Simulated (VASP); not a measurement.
# Ni16Ge16H (a cell with a defect) in VASP: single point with PBE

Aim: the single point of Ni16Ge16H (a cell with a defect) with PBE.

All numbers are computed with VASP 6.6.1; they aren't measurements. Logs are shortened: lines on timing, memory, paths and dates and some standing lists are left out, and cuts for length are marked.

### 1 The cell of the first run

The cell holds a defect, 33 atoms: a = 8.683 Å, b = 8.683 Å, c = 8.683 Å, α = 103.19°, β = 132.69°, γ = 95.38°.

### 2 Single point, PBE

INCAR reads:

```
PREC = Accurate
ENCUT = 520
EDIFF = 1E-6
ISMEAR = 1
SIGMA = 0.1
LREAL = Auto
LASPH = T
NELM = 100
ALGO = Normal
ISIF = 2
LWAVE = F
LCHARG = F
GGA = PE
NBANDS = 214
LUSENCCL = F
```

KPOINTS reads:

```
regular mesh
0
Gamma
  3 2 3
```

POSCAR reads:

```
Ni16Ge16H
1.0
   -5.3940674200      3.4839932600      5.8446087900
    5.3940674200     -3.4839932600      5.8446087900
    5.3940674200      3.4839932600     -5.8446087900
Ni Ge H
16 16 1
Direct
    0.4672780340      0.0987049029      0.8758563716
    0.4656686458      0.6007216831      0.3742796769
    0.9623374953      0.0984468144      0.3709153818
    0.9659777445      0.6009809631      0.8748417251
    0.0227723049      0.3955698108      0.1151767434
    0.0285743598      0.9051271262      0.6190588699
    0.5274056634      0.4057594775      0.6204634587
    0.5268914480      0.9044398919      0.1191288854
    0.0252737873      0.4103696054      0.6249814716
    0.0334413694      0.9078928117      0.1301635501
    0.5260579855      0.4104950497      0.1255730072
    0.5184302758      0.9079354245      0.6148947926
    0.4647269230      0.0954351278      0.3712782368
    0.4670329383      0.5947695753      0.8686978867
    0.9663066115      0.0935412754      0.8681671363
    0.9643227030      0.5932204843      0.3697955981
    0.1623630951      0.3924993892      0.4658259005
    0.1635634675      0.8901018586      0.9611674329
    0.6670204232      0.3925540667      0.9704000013
    0.6694849068      0.8900439464      0.4666350036
    0.3301928310      0.1306666716      0.5415372720
    0.3281096626      0.6140793090      0.0272372286
    0.8257457661      0.1081605571      0.0238404504
    0.8267140709      0.6128797495      0.5276895012
    0.3277339660      0.3036774685      0.2163518322
    0.3269295334      0.8022880177      0.7155159523
    0.8282595529      0.3037573841      0.7171041367
    0.8276584679      0.8022521666      0.2166165550
    0.1652200065      0.2018081330      0.7771621769
    0.1554927009      0.6873472370      0.2721413472
    0.6645523824      0.2013759448      0.2772251096
    0.6662643138      0.7028644836      0.7770229569
    0.3272921177      0.9324922184      0.3492748065
```

Potentials or basis: VASP PAW PBE potentials, release 64 (Ni, Ge_d, H).

The run is started by

```bash
$ cat potpaw_PBE.64/Ni/POTCAR potpaw_PBE.64/Ge_d/POTCAR potpaw_PBE.64/H/POTCAR > POTCAR
$ mpirun -np 1 vasp_std > vasp.out
```

OUTCAR:

```text
PREC = Accurate
   ENCUT = 520
   EDIFF = 1E-6
   ISMEAR = 1
   LREAL = Auto
   LASPH = T
   NELM = 100
   ISIF = 2
   GGA = PE

 ion  position               nearest neighbor table
   1  0.467  0.099  0.876-  26 2.35  21 2.38  23 2.41  31 2.46  29 2.48  19 2.54  11 2.80  12 2.80
                             6 2.81   8 2.81
   2  0.466  0.601  0.374-  25 2.36  24 2.41  22 2.41  30 2.46  32 2.47  20 2.53  12 2.76  11 2.78
                             7 2.83   5 2.86
   3  0.962  0.098  0.371-  28 2.35  21 2.39  23 2.40  31 2.46  29 2.49  17 2.55   8 2.80  10 2.80
                             9 2.80   6 2.82
   4  0.966  0.601  0.875-  27 2.36  24 2.40  22 2.42  32 2.46  30 2.46  18 2.53  10 2.76   9 2.78
                             7 2.82   5 2.87
   5  0.023  0.396  0.115-  30 2.31  17 2.40  19 2.41  25 2.45  27 2.45  23 2.50  15 2.74  16 2.84
                             2 2.86   4 2.87
   6  0.029  0.905  0.619-  29 2.35  18 2.39  20 2.40  26 2.46  28 2.46  24 2.55  16 2.78  15 2.79
                             1 2.81   3 2.82
   7  0.527  0.406  0.620-  32 2.36  19 2.43  17 2.44  21 2.45  27 2.47  25 2.48  14 2.77  13 2.78
                             4 2.82   2 2.83
   8  0.527  0.904  0.119-  31 2.35  20 2.41  18 2.41  28 2.47  26 2.47  22 2.52  14 2.79   3 2.80
                             1 2.81  13 2.82
   9  0.025  0.410  0.625-  17 2.35  31 2.41  29 2.41  24 2.46  22 2.47  27 2.51   4 2.78   3 2.80
[... 43 lines left out ...]
  31  0.665  0.201  0.277-   8 2.35   9 2.41  11 2.41   3 2.46   1 2.46  13 2.55  25 2.87  27 2.87

  32  0.666  0.703  0.777-   7 2.36  12 2.43  10 2.43   4 2.46   2 2.47  14 2.53  26 2.88  28 2.88

  33  0.327  0.932  0.349-  13 1.65  12 1.79  10 1.82

  LATTYP: Found a body centered orthorhombic cell.
 ALAT       =     6.9679865200
 B/A-ratio  =     1.5482427828
 C/A-ratio  =     1.6775603033

  Lattice vectors:

 A1 = (   5.3940674200,   3.4839932600,   5.8446087900)
 A2 = (  -5.3940674200,  -3.4839932600,   5.8446087900)
 A3 = (   5.3940674200,  -3.4839932600,  -5.8446087900)

Analysis of symmetry for initial positions (statically):
=====================================================================
 Subroutine PRICEL returns:
 Original cell was already a primitive cell.

 Routine SETGRP: Setting up the symmetry group for a
 body centered orthorhombic supercell.

 Subroutine GETGRP returns: Found  1 space group operations
 (whereof  1 operations were pure point group operations)
 out of a pool of  8 trial point group operations.

The static configuration has the point symmetry C_1 .

Analysis of symmetry for dynamics (positions and initial velocities):
=====================================================================
 Subroutine PRICEL returns:
 Original cell was already a primitive cell.

 Routine SETGRP: Setting up the symmetry group for a
 body centered orthorhombic supercell.

 Subroutine GETGRP returns: Found  1 space group operations
 (whereof  1 operations were pure point group operations)
 out of a pool of  8 trial point group operations.

The dynamic configuration has the point symmetry C_1 .

 Subroutine INISYM returns: Found  1 space group operations
 (whereof  1 operations are pure point group operations),
 and found     1 'primitive' translations

----------------------------------------------------------------------------------------

                                     Primitive cell

  volume of cell :     439.3485

  direct lattice vectors                    reciprocal lattice vectors
    -5.394067420  3.483993260  5.844608790     0.000000000  0.143513481  0.085548925
     5.394067420 -3.483993260  5.844608790     0.092694429  0.000000000  0.085548925
     5.394067420  3.483993260 -5.844608790     0.092694429  0.143513481  0.000000000

  length of vectors
     8.682950206  8.682950206  8.682950206     0.167077041  0.126138320  0.170846060

  position of ions in fractional coordinates (direct lattice)
     0.467278034  0.098704903  0.875856372
     0.465668646  0.600721683  0.374279677
[... 97 lines left out ...]
|                                                                             |
|     Your reciprocal lattice and k-lattice belong to different lattice       |
|     classes:                                                                |
|                                                                             |
|        The reciprocal lattice is face-centered orthorhombic,                |
|        whereas your k-lattice is triclinic.                                 |
|                                                                             |
|     Results are often still useful ...                                      |
|                                                                             |
 -----------------------------------------------------------------------------

 WARNING: IBZKPT: internal override: KBLOWUP is changed to .FALSE.
      ... skipping the blow-up phase ...

 Subroutine IBZKPT returns following result:
 ===========================================

 Found     10 irreducible k-points:

 Following reciprocal coordinates:
            Coordinates               Weight
  0.000000  0.000000  0.000000      1.000000
  0.333333  0.000000  0.000000      2.000000
  0.000000  0.500000  0.000000      1.000000
  0.333333  0.500000  0.000000      2.000000
  0.000000  0.000000  0.333333      2.000000
  0.333333  0.000000  0.333333      2.000000
 -0.333333  0.000000  0.333333      2.000000
  0.000000  0.500000  0.333333      2.000000
  0.333333  0.500000  0.333333      2.000000
 -0.333333  0.500000  0.333333      2.000000
   k-points           NKPTS =     10   k-points in BZ     NKDIM =     10   number of bands    NBANDS=    214
   number of dos      NEDOS =    301   number of ions     NIONS =     33
   total plane-waves  NPLWV = 343000
   dimension x,y,z NGX =    70 NGY =   70 NGZ =   70
   dimension x,y,z NGXF=   140 NGYF=  140 NGZF=  140
   ions per type =              16  16   1
   NGX,Y,Z   is equivalent  to a cutoff of  13.40, 13.40, 13.40 a.u.
   NGXF,Y,Z  is equivalent  to a cutoff of  26.80, 26.80, 26.80 a.u.
 SYSTEM =  unknown system
   PREC   = accura    normal or accurate (medium, high low for compatibility)
   ISTART =      0    job   : 0-new  1-cont  2-samecut
   ICHARG =      2    charge: 1-file 2-atom 10-const
   ISPIN  =      1    spin polarized calculation?
   LNONCOLLINEAR =      F non collinear calculations
   LSORBIT =      F    spin-orbit coupling
   LASPH  =      T    aspherical Exc in radial PAW
   ENCUT  =  520.0 eV  38.22 Ry    6.18 a.u.  16.14 16.14 16.14*2*pi/ulx,y,z
   NELM   =    100;   NELMIN=  2; NELMDL= -5     # of ELM steps
   EDIFF  = 0.1E-05   stopping-criterion for ELM
   LREAL  =      T    real-space projection
   EDIFFG = 0.1E-04   stopping-criterion for IOM
   NSW    =      0    number of steps for IOM
   IBRION =     -1    ionic relax: 0-MD 1-quasi-New 2-CG
   NFREE  =      0    steps in history (QN), initial steepest desc. (CG)
   ISIF   =      2    stress and relaxation
   ISYM   =      2    0-nonsym 1-usesym 2-fastsym
   POTIM  = 0.5000    time-step for ionic-motion
   TEBEG  =    0.0;   TEEND  =   0.0 temperature during run
   PSTRESS=    0.0 pullay stress
   NELECT =     385.0000    total number of electrons
   NUPDOWN=      -1.0000    fix difference up-down
   EMIN   =  10.00;   EMAX   =-10.00  energy-range for DOS
   EFERMI =   0.00;   METHOD = LEGACY
   ISMEAR =     1;   SIGMA  =   0.10  broadening in eV -4-tet -1-fermi 0-gaus
   EFERMI_NEDOS =   21; number of points for ismear=-14 and -15
   IALGO  =     38    algorithm
   IMIX   =      4    mixing-type and parameters
     AMIX     =   0.40;   BMIX     =  1.00
     AMIX_MAG =   1.60;   BMIX_MAG =  1.00
  volume/ion in A,a.u.               =      13.31        89.84
  Fermi-wavevector in a.u.,A,eV,Ry     =   1.566602  2.960449 33.391991  2.454242
  Thomas-Fermi vector in A             =   2.668906
   LORBIT       =      0    0 simple, 1 ext, 2 COOP (PROOUT), +10 PAW based schemes
   GGA     = PE    functional components
   LHFCALC =     F    Hartree Fock is set to
   AEXX    =    0.0000 exact exchange contribution
   IVDW    =     0    specifies the selected vdW correction
   LEPSILON=     F    determine dielectric tensor
   LRPA    =     F    only Hartree local field effects (RPA)
 non-spin polarized calculation
 Methfessel and Paxton  Order N= 1 SIGMA  =   0.10
  energy-cutoff  :      520.00
  volume of cell :      439.35
 maximum number of plane-waves:     11847
 NGX is ok and might be reduce to    70

 number of electron     385.0000029 magnetization

 Free energy of the ion-electron system (eV)
  ---------------------------------------------------
  ext. energy  EPLUGINS =         0.00000000
  ---------------------------------------------------
  free energy    TOTEN  =      -172.19485422 eV

  energy without entropy =     -172.19720277  energy(sigma->0) =     -172.19563707

 E-fermi :   8.7941     XC(G=0): -12.4253

 val. band max:        8.7855673152   @ k =  -0.3333   0.0000   0.3333
 cond. band min:       8.8032318820   @ k =   0.0000   0.5000   0.3333
 fundamental gap:      0.0176645668
 Fermi energy:         8.7941128096

 k-point     1 :       0.0000    0.0000    0.0000
  band No.  band energies     occupation
      1     -16.1512      2.00000
      2     -16.1483      2.00000
      3     -16.1274      2.00000
      4     -16.0849      2.00000
      5     -16.0811      2.00000
      6     -16.0299      2.00000
[... 2059 lines left out ...]
    203      10.7089     -0.00000
    204      10.7135     -0.00000
 [bands above 204 left out]

------------------------ aborting loop because EDIFF is reached ----------------------------------------

  FORCE on cell =-STRESS in cart. coord.  units (eV):
  Direction    XX          YY          ZZ          XY          YZ          ZX
  --------------------------------------------------------------------------------------
  -------------------------------------------------------------------------------------
  Total        5.5831875      3.1897675      2.7401008     -0.4928912     -1.3606935      0.7270559
  in kB       20.3602768     11.6321633      9.9923587     -1.7974322     -4.9620573      2.6513634
  external PRESSURE =      13.9949329 kB  Pullay stress =       0.0000000 kB

 VOLUME and BASIS-vectors are now :
 -----------------------------------------------------------------------------
  energy-cutoff  :      520.00
  volume of cell :      439.35
      direct lattice vectors                 reciprocal lattice vectors
    -5.394067420  3.483993260  5.844608790     0.000000000  0.143513481  0.085548925
     5.394067420 -3.483993260  5.844608790     0.092694429  0.000000000  0.085548925
     5.394067420  3.483993260 -5.844608790     0.092694429  0.143513481  0.000000000

 POSITION                                       TOTAL-FORCE (eV/Angst)
 -----------------------------------------------------------------------------------
      2.73632      4.33558     -1.81109         0.011031      0.003760     -0.002084
      2.74737      0.83346      4.04512         0.010677      0.001346      0.001037
     -2.65914      4.30206      4.03201         0.011032     -0.001726     -0.000980
      2.75014      4.31959      4.04515         0.008951     -0.001211      0.001082
      2.63217     -0.89755      1.77188        -0.009330      0.001224     -0.003014
      8.06743     -0.89711      1.83896        -0.010882      0.000592     -0.002411
[... 25 lines left out ...]
      4.38874      2.57963      3.46063        -0.000327     -0.001009      0.000151
      5.14850     -0.89164      5.32157         0.001349      0.006332     -0.019895
 -----------------------------------------------------------------------------------
    total drift:                                0.000176      0.000600      0.000627

  FREE ENERGIE OF THE ION-ELECTRON SYSTEM (eV)
  ---------------------------------------------------
  free  energy   TOTEN  =      -172.1948542249 eV

  energy  without entropy=     -172.1972027698  energy(sigma->0) =     -172.19563707
```

Wall time 9.9 min (1 × NVIDIA H100 80GB with 1 thread of AMD EPYC 7R13 (Zen 3), shared host); peak memory 1.9 GiB.

Results:

```yaml
Free_energy: -172.1949 eV
Pressure: 1.4 GPa
Largest_force: 0.024 eV/Å
Band_gap_on_the_k_mesh: zero (an odd number of electrons rules out a gap without spin polarisation)
```

Forces on the atoms (eV/Å):
```
Ni   0.011  0.004 -0.002
Ni   0.011  0.001  0.001
Ni   0.011 -0.002 -0.001
Ni   0.009 -0.001  0.001
Ni  -0.009  0.001 -0.003
Ni  -0.011  0.001 -0.002
Ni  -0.007  0.001  0.003
Ni  -0.012 -0.002  0.001
Ni   0.008 -0.002 -0.003
Ni   0.014 -0.008 -0.004
Ni   0.010  0.000 -0.003
Ni   0.010 -0.001 -0.004
Ni  -0.004 -0.004  0.023
Ni  -0.010  0.002  0.001
Ni  -0.009  0.001  0.005
Ni  -0.006  0.001 -0.002
Ge   0.000  0.003  0.002
Ge  -0.002 -0.008  0.011
Ge  -0.002 -0.003  0.002
Ge  -0.006  0.012  0.010
Ge  -0.001 -0.005  0.000
Ge  -0.004  0.001 -0.004
Ge   0.003  0.002 -0.007
Ge  -0.006 -0.001  0.002
Ge  -0.004 -0.001 -0.005
Ge   0.000 -0.003 -0.002
Ge  -0.001  0.002 -0.004
Ge   0.001  0.002  0.000
Ge   0.003 -0.001  0.001
Ge  -0.001  0.003 -0.002
Ge   0.003  0.000  0.007
Ge   0.000 -0.001  0.000
H    0.001  0.006 -0.020
```

Caveat: the k points lie up to 0.40 Å⁻¹ apart, too coarse for converged energies and pressures of a metal; an odd number of electrons without spin polarisation forces a metal; a magnetic or distorted state may lie lower. Spin polarisation is off, so any magnetic state and its effect on volume and gap are missing.
